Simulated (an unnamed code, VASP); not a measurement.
## GaPH2 in VASP and in the unnamed code

INCAR

```
SYSTEM = GaPH2
PREC = Accurate
ENCUT = 400
EDIFF = 1E-6
ISMEAR = 0
SIGMA = 0.02
LREAL = .False.
LASPH = .True.
NELM = 120
ALGO = Normal
ISIF = 2
LWAVE = .False.
LCHARG = .True.
LDIPOL = .True.
IDIPOL = 3
DIPOL = 0.5 0.5 0.501
GGA = PE
IVDW = 12
LELF = .True.
LVHAR = .True.
LVACPOTAV = .True.
NBANDS = 18
GGA_COMPAT = .False.
NELMDL = -8
```

Contents of KPOINTS:

```
Automatic mesh
0
Gamma
  9 9 1
  0 0 0
```

POSCAR

```
GaPH2
1.0
    3.6450000000      0.0000000000      0.0000000000
   -1.8225000000      3.1566625968      0.0000000000
    0.0000000000      0.0000000000     32.0000000000
Ga P H
1 1 2
Direct
    0.3333333333      0.6666666667      0.5115566911
    0.6666666667      0.3333333333      0.4890065223
    0.3333333333      0.6666666667      0.5564139866
    0.6666666667      0.3333333333      0.4480389866
```

Input for the unnamed code:

```yaml
crystal:
  lattice:
    - [3.645, 0.0, 0.0]
    - [-1.8225, 3.1566625968, 0.0]
    - [0.0, 0.0, 32.0]
  atoms:
    - { symbol: Ga, position: [0.3333333333, 0.6666666667, 0.5115566911] }
    - { symbol: P, position: [0.6666666667, 0.3333333333, 0.4890065223] }
    - { symbol: H, position: [0.3333333333, 0.6666666667, 0.5564139866] }
    - { symbol: H, position: [0.6666666667, 0.3333333333, 0.4480389866] }
  periodic: [true, true, false]
basis:
  ecutwfc: 420
kpoints:
  mp_grid: { grid: [9, 9, 1] }
hamiltonian:
  xc: pbe
  dispersion: d3bj
scf:
  occupations: { method: gaussian, width: 0.02 }
output:
  forces: true
  stress: true
  eigenvalues: true
```

Alike in both runs: task single point; functional PBE; dispersion D3(BJ); k mesh 9 × 9 × 1; occupations gaussian, width 0.02 eV; no spin polarisation.

|  | VASP | unnamed code |
| --- | --- | --- |
| version | VASP 6.6.1 | unnamed code |
| potentials or method | VASP PAW PBE potentials, release 64 (Ga_d, P, H), cutoff 400 eV | scalar-relativistic, plane waves, PAW |
| valence electrons in the cell | 20 | 20 |

VASP gave:

* gap on the k mesh at the Fermi level (eV): 3.01
* least direct gap on the mesh (eV): 3.01
* rms of the force components (eV/Å): 1.139

Estimate the unnamed code's values.

gap on the k mesh at the Fermi level (eV): 3.01; least direct gap on the mesh (eV): 3.01; rms of the force components (eV/Å): 1.155.

Atom by atom the forces differ by 0.021 eV/Å (rms over components).

How long it took:

- unnamed code: 6.1 s of wall time on 1 thread of an Arm Neoverse V2, started by `dft run input.yaml --threads 1 --pin off --max-ram 3072MiB --backend cpu --events-out ev --progress --plain --runs-dir out`.

Each time is that of a single run on a shared host, so it is rough. A time includes anything else that the run computed. The unnamed code was a development build. These times show the scale of the cost.
